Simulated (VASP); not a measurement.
The system is MgSnSb2.

```
Mg Sn Sb
1.0
     4.62861    0.00000    0.00000
    -2.31431    4.00850    0.00000
     0.00000    0.00000    7.52518
Mg Sn Sb
1 1 2
Direct
  0.33333 0.66667 0.97052
  0.66667 0.33333 0.52427
  0.33333 0.66667 0.36355
  0.66667 0.33333 0.89166
```

Base run:

```yaml
Program: VASP 6.6.1
Functional: LDA
Potentials_or_basis: VASP PAW LDA potentials, release 64 (Mg, Sn_d, Sb)
Cutoff: 600 eV
k_mesh: 6 × 6 × 4
Occupations: fermi-dirac, width 0.02 eV
Spin: no spin polarisation
```

Its results: band gap on the k mesh zero (bands 13 and 14 overlap by 0.24 eV); pressure -1.6 GPa; largest force 0.058 eV/Å.

The run is repeated on the same cell with these changes: functional from LDA to PBE; potentials or basis from VASP PAW LDA potentials, release 64 (Mg, Sn_d, Sb) to VASP PAW PBE potentials, release 64 (Mg, Sn_d, Sb). What comes out?

Band gap on the k mesh zero (bands 13 and 14 overlap by 0.21 eV); pressure 1.2 GPa; largest force 0.188 eV/Å.

Caveats: spin-orbit coupling is left out, which moves the levels of the heavy elements.

Wall time of the runs with 4 atoms in the input: PBE single point, 47 s; LDA single point, 47 s. They ran on one MPI rank of Intel Xeon 6975P-C (Granite Rapids). Launch command: `mpirun -np 1 vasp_std > vasp.out`. The times give a sense of scale, and aren't a controlled comparison. The hosts were shared with other jobs.
